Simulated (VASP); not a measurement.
# Fe in VASP: a series of runs

Fe is run at these levels: PBE+U; tasks: single point.

Everything below comes from runs of VASP 6.6.1. Logs are shortened: lines on timing, memory, paths and dates and some standing lists are left out, and cuts for length are marked.

### 1 The cell of the first run

The cell holds a slab with vacuum, 5 atoms: a = 2.830 Å, b = 2.830 Å, c = 18.660 Å, α = 90.00°, β = 90.00°, γ = 90.00°.

### 2 Single point, PBE+U, collinear spin, ferromagnetic start

INCAR

```
SYSTEM = Fe
PREC = Accurate
ENCUT = 520
EDIFF = 1E-6
ISMEAR = -1
SIGMA = 0.1
LREAL = .FALSE.
LASPH = .TRUE.
NELM = 200
ALGO = Normal
ISIF = 2
LWAVE = .FALSE.
LCHARG = .TRUE.
ISPIN = 2
MAGMOM = 3.3 2.75 2.97 2.86 3.41
LORBIT = 11
LMAXMIX = 4
LDAU = .TRUE.
LDAUTYPE = 2
LDAUL = 2
LDAUU = 2
LDAUJ = 0
LDAUPRINT = 1
GGA = PE
LELF = .TRUE.
LVHAR = .TRUE.
NBANDS = 32
GGA_COMPAT = .FALSE.
NELMDL = -8
```

KPOINTS

```
regular mesh
0
G
  6 6 1
  0 0 0
```

POSCAR

```
Fe
1.0
    2.8300000000      0.0000000000      0.0000000000
    0.0000000000      2.8300000000      0.0000000000
    0.0000000000      0.0000000000     18.6600000000
Fe
5
Direct
    0.0000000000      0.0000000000      0.3502100000
    0.5000000000      0.5000000000      0.4236390000
    0.0000000000      0.0000000000      0.5003160000
    0.5000000000      0.5000000000      0.5759480000
    0.0000000000      0.0000000000      0.6523290000
```

Potentials or basis: VASP PAW PBE potentials, release 64 (Fe).

Launch:

```
$ cat potpaw_PBE.64/Fe/POTCAR > POTCAR
$ mpirun -np 1 vasp_std > vasp.out
```

OUTCAR:

```text
SYSTEM = Fe
   PREC = Accurate
   ENCUT = 520
   EDIFF = 1E-6
   ISMEAR = -1
   LREAL = .FALSE.
   LASPH = .TRUE.
   NELM = 200
   ISIF = 2
   ISPIN = 2
   LORBIT = 11
   GGA = PE
   NELMDL = -8

 ion  position               nearest neighbor table
   1  0.000  0.000  0.350-   2 2.43   2 2.43   2 2.43   2 2.43   3 2.80
   2  0.500  0.500  0.424-   1 2.43   1 2.43   1 2.43   1 2.43   3 2.46   3 2.46   3 2.46   3 2.46
                             4 2.84
   3  0.000  0.000  0.500-   4 2.45   4 2.45   4 2.45   4 2.45   2 2.46   2 2.46   2 2.46   2 2.46
                             1 2.80   5 2.84
   4  0.500  0.500  0.576-   3 2.45   3 2.45   3 2.45   3 2.45   5 2.46   5 2.46   5 2.46   5 2.46
                             2 2.84
   5  0.000  0.000  0.652-   4 2.46   4 2.46   4 2.46   4 2.46   3 2.84

  LATTYP: Found a simple tetragonal cell.
 ALAT       =     2.8300000000
 C/A-ratio  =     6.5936395760

  Lattice vectors:

 A1 = (   2.8300000000,   0.0000000000,   0.0000000000)
 A2 = (   0.0000000000,   2.8300000000,   0.0000000000)
 A3 = (   0.0000000000,   0.0000000000,  18.6600000000)

Analysis of symmetry for initial positions (statically):
=====================================================================
 Subroutine PRICEL returns:
 Original cell was already a primitive cell.

 Routine SETGRP: Setting up the symmetry group for a
 simple tetragonal supercell.

 Subroutine GETGRP returns: Found  8 space group operations
 (whereof  8 operations were pure point group operations)
 out of a pool of 16 trial point group operations.

The static configuration has the point symmetry C_4v.

Analysis of symmetry for dynamics (positions and initial velocities):
=====================================================================
 Subroutine PRICEL returns:
 Original cell was already a primitive cell.

 Routine SETGRP: Setting up the symmetry group for a
 simple tetragonal supercell.

 Subroutine GETGRP returns: Found  8 space group operations
 (whereof  8 operations were pure point group operations)
 out of a pool of 16 trial point group operations.

The dynamic configuration has the point symmetry C_4v.

Analysis of structural, dynamic, and magnetic symmetry:
=====================================================================
 Subroutine PRICEL returns:
 Original cell was already a primitive cell.

 Routine SETGRP: Setting up the symmetry group for a
 simple tetragonal supercell.

 Subroutine GETGRP returns: Found  8 space group operations
 (whereof  8 operations were pure point group operations)
 out of a pool of 16 trial point group operations.

The overall configuration has the point symmetry C_4v.

 Subroutine INISYM returns: Found  8 space group operations
 (whereof  8 operations are pure point group operations),
 and found     1 'primitive' translations

----------------------------------------------------------------------------------------

                                     Primitive cell

  volume of cell :     149.4461

  direct lattice vectors                    reciprocal lattice vectors
     2.830000000  0.000000000  0.000000000     0.353356890  0.000000000  0.000000000
     0.000000000  2.830000000  0.000000000     0.000000000  0.353356890  0.000000000
     0.000000000  0.000000000 18.660000000     0.000000000  0.000000000  0.053590568

  length of vectors
     2.830000000  2.830000000 18.660000000     0.353356890  0.353356890  0.053590568

  position of ions in fractional coordinates (direct lattice)
     0.000000000  0.000000000  0.350210000
     0.500000000  0.500000000  0.423639000
     0.000000000  0.000000000  0.500316000
     0.500000000  0.500000000  0.575948000
     0.000000000  0.000000000  0.652329000

[... 71 lines left out ...]
   ISYM   =      2    0-nonsym 1-usesym 2-fastsym
   POTIM  = 0.5000    time-step for ionic-motion
   TEBEG  =    0.0;   TEEND  =   0.0 temperature during run
   PSTRESS=    0.0 pullay stress
   NELECT =      40.0000    total number of electrons
   NUPDOWN=      -1.0000    fix difference up-down
   EMIN   =  10.00;   EMAX   =-10.00  energy-range for DOS
   EFERMI =   0.00;   METHOD = LEGACY
   ISMEAR =    -1;   SIGMA  =   0.10  broadening in eV -4-tet -1-fermi 0-gaus
   EFERMI_NEDOS =   21; number of points for ismear=-14 and -15
   IALGO  =     38    algorithm
   IMIX   =      4    mixing-type and parameters
     AMIX     =   0.40;   BMIX     =  1.00
     AMIX_MAG =   1.60;   BMIX_MAG =  1.00
  volume/ion in A,a.u.               =      29.89       201.70
  Fermi-wavevector in a.u.,A,eV,Ry     =   1.055034  1.993726 15.144615  1.113098
  Thomas-Fermi vector in A             =   2.190217
   LORBIT       =     11    0 simple, 1 ext, 2 COOP (PROOUT), +10 PAW based schemes
 LDA+U is selected, type is set to LDAUTYPE =  2
   angular momentum for each species LDAUL =     2
   U (eV)           for each species LDAUU =   2.0
   J (eV)           for each species LDAUJ =   0.0
   GGA     = PE    functional components
   LHFCALC =     F    Hartree Fock is set to
   AEXX    =    0.0000 exact exchange contribution
   IVDW    =     0    specifies the selected vdW correction
   LEPSILON=     F    determine dielectric tensor
   LRPA    =     F    only Hartree local field effects (RPA)
 spin polarized calculation
  energy-cutoff  :      520.00
  volume of cell :      149.45
 maximum number of plane-waves:      4061
 NGX is ok and might be reduce to    24
   NGX = 11   NGY = 11   NGZ = 69

atom =   1  type =  1  l = 2

 onsite density matrix

spin component  1
[... 149 lines left out ...]
  o =  0.2435  v =  0.0000  0.0000  0.0000  0.0000  0.0000  0.0000 -0.0000  1.0000 -0.0000 -0.0000      0.0000  0.0000  0.0000  0.0000  0.0000  0.0000  0.0000  0.0000  0.0000  0.0000
  o =  0.2583  v =  0.0000  0.0000  0.0000  0.0000  0.0000  0.0000  0.0000 -0.0000 -0.0000 -1.0000      0.0000  0.0000  0.0000  0.0000  0.0000  0.0000  0.0000  0.0000  0.0000  0.0000
  o =  0.2909  v =  0.0000  0.0000  0.0000  0.0000  0.0000  0.0000  0.9976  0.0000 -0.0689  0.0000      0.0000  0.0000  0.0000  0.0000  0.0000  0.0000  0.0000  0.0000  0.0000  0.0000
  o =  0.2909  v =  0.0000  0.0000  0.0000  0.0000  0.0000  0.0000 -0.0689 -0.0000 -0.9976 -0.0000      0.0000  0.0000  0.0000  0.0000  0.0000  0.0000  0.0000  0.0000  0.0000  0.0000
  o =  0.4048  v =  0.0000  0.0000  0.0000  0.0000  0.0000  1.0000  0.0000  0.0000  0.0000  0.0000      0.0000  0.0000  0.0000  0.0000  0.0000  0.0000  0.0000  0.0000  0.0000  0.0000
  o =  0.9235  v =  1.0000  0.0000  0.0000  0.0000  0.0000  0.0000  0.0000  0.0000  0.0000  0.0000      0.0000  0.0000  0.0000  0.0000  0.0000  0.0000  0.0000  0.0000  0.0000  0.0000
  o =  0.9285  v =  0.0000 -0.0000  0.0000 -0.0000 -1.0000  0.0000  0.0000  0.0000  0.0000  0.0000      0.0000  0.0000  0.0000  0.0000  0.0000  0.0000  0.0000  0.0000  0.0000  0.0000
  o =  0.9316  v =  0.0000  0.0540  0.0000 -0.9985 -0.0000  0.0000  0.0000  0.0000  0.0000  0.0000      0.0000  0.0000  0.0000  0.0000  0.0000  0.0000  0.0000  0.0000  0.0000  0.0000
  o =  0.9316  v =  0.0000 -0.9985  0.0000 -0.0540  0.0000  0.0000  0.0000  0.0000  0.0000  0.0000      0.0000  0.0000  0.0000  0.0000  0.0000  0.0000  0.0000  0.0000  0.0000  0.0000
  o =  0.9389  v =  0.0000  0.0000  1.0000  0.0000  0.0000  0.0000  0.0000  0.0000  0.0000  0.0000      0.0000  0.0000  0.0000  0.0000  0.0000  0.0000  0.0000  0.0000  0.0000  0.0000

 number of electron      40.0000022 magnetization      14.1011175

 Free energy of the ion-electron system (eV)
  ---------------------------------------------------
  ext. energy  EPLUGINS =         0.00000000
  ---------------------------------------------------
  free energy    TOTEN  =       -31.13435240 eV

  energy without entropy =      -31.00488816  energy(sigma->0) =      -31.06962028

 E-fermi :   0.2453     XC(G=0):  -6.1576

 val. band max:        0.2003112898   @ k =   0.5000   0.1667   0.0000
 cond. band min:       0.2560903530   @ k =   0.5000   0.0000   0.0000
 fundamental gap:      0.0557790632
 Fermi energy:         0.2452931114

 spin component 1

 k-point     1 :       0.0000    0.0000    0.0000
  band No.  band energies     occupation
      1      -7.8287      1.00000
      2      -6.4153      1.00000
      3      -5.4076      1.00000
      4      -5.3673      1.00000
      5      -5.0012      1.00000
      6      -4.9649      1.00000
[... 339 lines left out ...]
     31       6.8212      0.00000
     32       6.8212      0.00000
 Fermi energy:         0.2452931114

 spin component 2

 k-point     1 :       0.0000    0.0000    0.0000
  band No.  band energies     occupation
      1      -7.6613      1.00000
      2      -6.1050      1.00000
      3      -3.9777      1.00000
      4      -2.4693      1.00000
      5      -2.1745      1.00000
      6      -2.0515      1.00000
[... 339 lines left out ...]
     31       8.2160      0.00000
     32       8.6539      0.00000

------------------------ aborting loop because EDIFF is reached ----------------------------------------

  FORCE on cell =-STRESS in cart. coord.  units (eV):
  Direction    XX          YY          ZZ          XY          YZ          ZX
  --------------------------------------------------------------------------------------
  -------------------------------------------------------------------------------------
  Total        1.2892142      1.2892142      2.1542964      0.0000000     -0.0000000      0.0000000
  in kB       13.8213722     13.8213722     23.0957213      0.0000000     -0.0000000      0.0000000
  external PRESSURE =      16.9128219 kB  Pullay stress =       0.0000000 kB

 VOLUME and BASIS-vectors are now :
 -----------------------------------------------------------------------------
  energy-cutoff  :      520.00
  volume of cell :      149.45
      direct lattice vectors                 reciprocal lattice vectors
     2.830000000  0.000000000  0.000000000     0.353356890  0.000000000  0.000000000
     0.000000000  2.830000000  0.000000000     0.000000000  0.353356890  0.000000000
     0.000000000  0.000000000 18.660000000     0.000000000  0.000000000  0.053590568

 POSITION                                       TOTAL-FORCE (eV/Angst)
 -----------------------------------------------------------------------------------
      0.00000      0.00000      6.53492         0.000000     -0.000000     -0.281812
      1.41500      1.41500      7.90510         0.000000      0.000000     -0.305103
      0.00000      0.00000      9.33590         0.000000      0.000000     -0.060755
      1.41500      1.41500     10.74719         0.000000      0.000000      0.635877
      0.00000      0.00000     12.17246         0.000000     -0.000000      0.011794
 -----------------------------------------------------------------------------------
    total drift:                                0.000000     -0.000000      0.000540

  FREE ENERGIE OF THE ION-ELECTRON SYSTEM (eV)
  ---------------------------------------------------
  free  energy   TOTEN  =       -31.1343523960 eV

  energy  without entropy=      -31.0048881563  energy(sigma->0) =      -31.06962028

 total charge

# of ion       s       p       d       tot
------------------------------------------
    1        0.473   0.352   6.141   6.965
    2        0.490   0.531   6.312   7.333
    3        0.494   0.538   6.253   7.284
    4        0.486   0.524   6.297   7.307
    5        0.463   0.340   6.122   6.924
--------------------------------------------------
tot          2.405   2.284  31.125  35.814

 magnetization (x)

# of ion       s       p       d       tot
------------------------------------------
    1        0.000  -0.030   3.141   3.112
    2       -0.026  -0.082   2.666   2.557
    3       -0.013  -0.087   2.827   2.727
    4       -0.026  -0.081   2.694   2.588
    5        0.002  -0.029   3.166   3.139
--------------------------------------------------
tot         -0.062  -0.309  14.494  14.123
```

Run time: 4.1 min. Hardware: 1 thread of Intel Xeon (Emerald Rapids), shared host; peak memory 0.34 GiB.

Results:

- Free energy: -31.1344 eV
- Largest force: 0.636 eV/Å
- Net moment: 14.10 μB per cell
- Site moments: Fe +3.11, +2.56, +2.73, +2.59, +3.14 μB
- Valence electrons inside the program's atomic spheres: Fe 6.96, 7.33, 7.28, 7.31, 6.92

Forces in eV/Å, atoms in the order of the input:
```
Fe   0.000  0.000 -0.282
Fe   0.000  0.000 -0.305
Fe   0.000  0.000 -0.061
Fe   0.000  0.000  0.636
Fe   0.000  0.000  0.012
```

Eigenvalues of the final occupation matrices:
```tsv
site	spin	trace	eigenvalues
site 1 d	1	4.65	0.92 0.93 0.93 0.93 0.94
site 1 d	2	1.51	0.24 0.24 0.28 0.28 0.46
site 2 d	1	4.50	0.89 0.89 0.90 0.91 0.91
site 2 d	2	1.84	0.22 0.22 0.44 0.48 0.48
site 3 d	1	4.55	0.90 0.90 0.90 0.93 0.93
site 3 d	2	1.73	0.21 0.25 0.39 0.43 0.43
site 4 d	1	4.51	0.89 0.89 0.90 0.91 0.91
site 4 d	2	1.82	0.22 0.22 0.43 0.47 0.47
site 5 d	1	4.65	0.92 0.93 0.93 0.93 0.94
site 5 d	2	1.49	0.24 0.26 0.29 0.29 0.40
```

Caveat: the k points lie up to 0.37 Å⁻¹ apart; there is no dipole correction, which matters where the two faces differ; the U is typed as a test and isn't derived for this compound. The state reached can hang on the start; a lower one may exist.

### 3 Single point, PBE+U, collinear spin, ferromagnetic start

INCAR

```
PREC = Accurate ; ENCUT = 520
EDIFF = 1E-6 ; ISMEAR = -1
SIGMA = 0.1 ; LREAL = F
LASPH = T ; NELM = 200
ALGO = Normal ; ISIF = 2
LWAVE = F ; LCHARG = F
ISPIN = 2 ; MAGMOM = 3.3 2.75 2.97 2.86 3.41
LORBIT = 11 ; LMAXMIX = 4
LDAU = T ; LDAUTYPE = 2
LDAUL = 2 ; LDAUU = 2
LDAUJ = 0 ; LDAUPRINT = 1
GGA = PE ; NBANDS = 32
GGA_COMPAT = F ; NELMDL = -8
```

KPOINTS

```
Automatic mesh
0
Gamma
  6 6 1
```

POSCAR is that of step 2.

Potentials or basis: VASP PAW PBE potentials, release 64 (Fe).

Launch:

```
$ cat potpaw_PBE.64/Fe/POTCAR > POTCAR
$ mpirun -np 1 vasp_std > vasp.out
```

Wall time 4.1 min (1 thread of Intel Xeon (Emerald Rapids), shared host); peak memory 0.34 GiB.

The run converged. Its results:

```yaml
Free_energy: -31.1344 eV
Largest_force: 0.636 eV/Å
Net_moment: 14.10 μB per cell
Site_moments: Fe +3.11, +2.56, +2.73, +2.59, +3.14 μB
Valence_electrons_inside_the_program's_atomic_spheres: Fe 6.96, 7.33, 7.28, 7.31, 6.92
```

Forces in eV/Å, atoms in the order of the input:
```
Fe   0.000  0.000 -0.282
Fe   0.000  0.000 -0.305
Fe   0.000  0.000 -0.061
Fe   0.000  0.000  0.636
Fe   0.000  0.000  0.012
```

Levels at points of the mesh, in eV from the Fermi level:
Spin up:
```tsv
k point	band 24	band 25	band 26	band 27	band 28	band 29	band 30	band 31
(0.00, 0.00, 0.00)	-1.78	-1.69	-1.31	-1.31	-1.14	-0.27	1.80	3.55
(0.50, 0.00, 0.00)	-0.98	-0.87	-0.61	-0.34	-0.31	0.01	0.36	2.59
(0.50, 0.50, 0.00)	-1.68	-1.68	1.24	1.24	3.69	3.69	6.51	6.58
```
Spin down:
```tsv
k point	band 11	band 12	band 13	band 14	band 15	band 16
(0.00, 0.00, 0.00)	0.06	0.06	0.12	0.16	0.23	0.48
(0.50, 0.00, 0.00)	-0.43	-0.39	-0.29	0.23	0.31	0.34
(0.50, 0.50, 0.00)	-1.39	-0.64	-0.64	1.50	1.50	1.53
```

Eigenvalues of the final occupation matrices:
```tsv
site	spin	trace	eigenvalues
site 1 d	1	4.65	0.92 0.93 0.93 0.93 0.94
site 1 d	2	1.51	0.24 0.24 0.28 0.28 0.46
site 2 d	1	4.50	0.89 0.89 0.90 0.91 0.91
site 2 d	2	1.84	0.22 0.22 0.44 0.48 0.48
site 3 d	1	4.55	0.90 0.90 0.90 0.93 0.93
site 3 d	2	1.73	0.21 0.25 0.39 0.43 0.43
site 4 d	1	4.51	0.89 0.89 0.90 0.91 0.91
site 4 d	2	1.82	0.22 0.22 0.43 0.47 0.47
site 5 d	1	4.65	0.92 0.93 0.93 0.93 0.94
site 5 d	2	1.49	0.24 0.26 0.29 0.29 0.40
```

Caveat: the k points lie up to 0.37 Å⁻¹ apart; there is no dipole correction, which matters where the two faces differ; the U is typed as a test and isn't derived for this compound.
